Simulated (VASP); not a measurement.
Input of a VASP 6.6.1 run:

File INCAR:

```
SYSTEM = CoH4
PREC = Accurate
ENCUT = 600
EDIFF = 1E-6
ISMEAR = 0
SIGMA = 0.1
LREAL = .FALSE.
LASPH = .TRUE.
NELM = 80
ALGO = Normal
ISIF = 3
LWAVE = .FALSE.
LCHARG = .FALSE.
GGA = PE
IBRION = 2
NSW = 100
EDIFFG = -0.01
```

KPOINTS

```
Automatic mesh
0
G
  18 18 8
  0 0 0
```

The input POSCAR:

```
CoH4
1.0
    2.6363322946      0.0000000000      0.0000000000
   -1.3181661473      2.2831307400      0.0000000000
    0.0000000000      0.0000000000      5.2073667974
Co H
1 4
Direct
    0.0000000000      0.0000000000      0.0000000000
    0.3333333333      0.6666666667      0.1858572696
    0.3333333333      0.6666666667      0.8141427304
    0.6666666667      0.3333333333      0.8141427304
    0.6666666667      0.3333333333      0.1858572696
```

Potentials or basis: VASP PAW PBE potentials, release 64 (Co, H).

Command:

```bash
$ cat potpaw_PBE.64/Co/POTCAR potpaw_PBE.64/H/POTCAR > POTCAR
$ mpirun -np 1 vasp_std > vasp.out
```

Question: Predict the band gap on the k mesh.

Answer: Zero (an odd number of electrons rules out a gap without spin polarisation).

Final structure:
```
Co H
1.0
     2.63633    0.00000    0.00000
    -1.31817    2.28313    0.00000
     0.00000    0.00000    5.20737
Co H
1 4
Direct
  0.00000 0.00000 0.00000
  0.33333 0.66667 0.18586
  0.33333 0.66667 0.81414
  0.66667 0.33333 0.81414
  0.66667 0.33333 0.18586
```

Caveat: the relaxation stopped at its first step, so nothing moved; the run has no spin polarisation. Spin polarisation is off, so any magnetic state and its effect on volume and gap are missing.

Cost: the PBE cell relaxation behind this (5 atoms in its input) took 29 s on one MPI rank of Intel Xeon 6975P-C (Granite Rapids). The host was shared, so the time is rough.
